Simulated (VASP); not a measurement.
Wanted: the native input for a VASP 6.6.1 run.

```yaml
Task: single point
Functional: PBE
Dispersion: D3(BJ)
Potentials_or_basis: VASP PAW PBE potentials, release 64 (Mo_sv)
Cutoff: 500 eV
k_mesh: 18 × 18 × 18
Occupations: gaussian, width 0.1 eV
Spin: no spin polarisation
Dipole_correction: no
Further_INCAR_settings: ALGO = Normal; EDIFF = 1e-06; NBANDS = 13
```

The structure of Mo lies in POSCAR:

```
Mo
1.0
   -1.5651247652      1.5651247652      1.5651247652
    1.5651247652     -1.5651247652      1.5651247652
    1.5651247652      1.5651247652     -1.5651247652
Mo
1
Direct
    0.0000000000      0.0000000000      0.0000000000
```

The input as run:

INCAR

```
  PREC = Accurate
  ENCUT = 500
  EDIFF = 1E-6
  ISMEAR = 0
  SIGMA = 0.1
  LREAL = F
  LASPH = T
  NELM = 120
  ALGO = Normal
  ISIF = 2
  LWAVE = F
  LCHARG = F
  GGA = PE
  IVDW = 12
  NBANDS = 13
  GGA_COMPAT = F
```

KPOINTS

```
regular mesh
0
Gamma
  18 18 18
```

Potentials or basis: VASP PAW PBE potentials, release 64 (Mo_sv).

Command:

```sh
$ cat potpaw_PBE.64/Mo_sv/POTCAR > POTCAR
$ mpirun -np 1 vasp_std > vasp.out
```

Results of the run:

```json
{
  "Pressure": "0.6 GPa",
  "Band gap on the k mesh": "zero (bands 7 and 8 overlap by 5.49 eV)",
  "Dispersion energy per atom": "-0.728 eV"
}
```

Run time: 20 s on 1 thread of Intel(R) Xeon(R) Platinum 8259CL CPU @ 2.50GHz (Skylake/Cascade Lake), on a shared host, peak memory 0.16 GiB.
